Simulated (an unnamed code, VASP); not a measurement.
**Two plane-wave programs on TaSi2**

```
CELL_PARAMETERS angstrom
4.78000 0.00000 0.00000
-2.39000 4.13960 0.00000
0.00000 0.00000 6.56400
ATOMIC_POSITIONS crystal
Ta 0.00000 0.50000 0.16667
Ta 0.50000 0.50000 0.83333
Ta 0.50000 0.00000 0.50000
Si 0.33330 0.16665 0.16667
Si 0.16665 0.83335 0.83333
Si 0.83335 0.66670 0.50000
Si 0.66670 0.83335 0.16667
Si 0.83335 0.16665 0.83333
Si 0.16665 0.33330 0.50000
```

Alike in both runs: task relaxation of cell and atoms; functional PBE; k mesh 7 × 7 × 4; occupations fermi-dirac, width 0.05 eV; no spin polarisation.

|  | VASP | unnamed code |
| --- | --- | --- |
| version | VASP 6.6.1 | unnamed code |
| potentials or method | VASP PAW PBE potentials, release 64 (Ta_pv, Si) | unnamed-code PAW |
| plane-wave cutoff (eV) | 600 | 420 |
| valence electrons in the cell | 57 | 63 |

The unnamed code gave:

| Property | Result |
| --- | --- |
| gap on the k mesh at the Fermi level, each at its own relaxed structure (eV) | none |
| relaxed volume (Å³/atom) | 14.65 |
| relaxed length of the cell vector where the two differ most in proportion (Å) | 6.608 |

Q: Estimate VASP's values.

A: gap on the k mesh at the Fermi level, each at its own relaxed structure (eV): none; relaxed volume (Å³/atom): 14.66; relaxed length of the cell vector where the two differ most in proportion (Å): 6.609.

A gap of «none» marks a metal or a gap that the smearing closes. VASP's potentials hold 57 valence electrons a cell and the unnamed code's 63, so a difference there can come from the potentials and not from the codes.

Neither program's run includes spin-orbit coupling. Noted on the unnamed code's run: the plane-wave basis is chosen anew once the cell has moved, so the energies of steps on either side of that aren't comparable.

Cost of the runs:

- unnamed code: 20 s of wall time on 4 threads of an Arm Neoverse V1, started by `dft run input.yaml --threads 4 --pin off --max-ram 11264MiB --backend cpu --events-out ev --progress --plain --runs-dir out`.

Each run was timed once on a shared host, so it is rough. The unnamed code's time covers its whole relaxation, of 5 steps. The unnamed code was a development build. These times show the scale of the cost.
